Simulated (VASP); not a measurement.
The system is MoS2.

```
Mo S
1.0
     3.17198    0.00000    0.00000
    -1.58599    2.74701    0.00000
     0.00000    0.00000    6.72620
Mo S
1 2
Direct
  0.00000 0.00000 0.00000
  0.33333 0.66667 0.23384
  0.66667 0.33333 0.76616
```

```yaml
Program: VASP 6.6.1
Task: relaxation of shape and atoms at fixed volume
Functional: PBE
Potentials_or_basis: VASP PAW PBE potentials, release 64 (Mo_sv, S)
Cutoff: 600 eV
k_mesh: 12 × 12 × 6
Occupations: gaussian, width 0.05 eV
Spin: collinear spin
Starting_moments: "[0.05, 0.0, 0.0] μB"
```

At the start: pressure 2.5 GPa; volume 19.54 Å³/atom.

Q: How do energy, volume and symmetry change on relaxing?

A: Over 9 steps the energy falls by 2.9 meV/atom; space group P-3m1 (No. 164, to 0.1 Å) before and after; moment 0.00 μB per cell.

The path:
```
step  energy change (eV)  largest force (eV/Å)  pressure (GPa)  volume (Å³)
   1              0.0000                0.3195            2.52        58.61
   2             -0.0059                0.0644            1.10        58.61
   3             -0.0060                0.0202            0.85        58.61
   4             -0.0071                0.0199            0.68        58.61
   5             -0.0087                0.0125            0.17        58.61
   6             -0.0087                0.0126            0.16        58.61
   7             -0.0087                0.0130            0.14        58.61
   8             -0.0087                0.0127            0.03        58.61
   9             -0.0087                0.0028            0.08        58.61
```

Final structure:
```
CELL_PARAMETERS angstrom
3.19282 0.00000 0.00000
-1.59641 2.76506 0.00000
0.00000 0.00000 6.63867
ATOMIC_POSITIONS crystal
Mo 0.00000 0.00000 0.00000
S 0.33333 0.66667 0.23841
S 0.66667 0.33333 0.76159
```

Caveat: this functional lacks dispersion, which binds layers or chains, so the pressure and a relaxed spacing across them are unreliable.

Cost: the PBE cell relaxation behind this (3 atoms in its input) took 21 min of wall time on one MPI rank of virtual AMD Turin. The command was `mpirun -np 1 vasp_std > vasp.out`. The host was shared, so the time is rough.
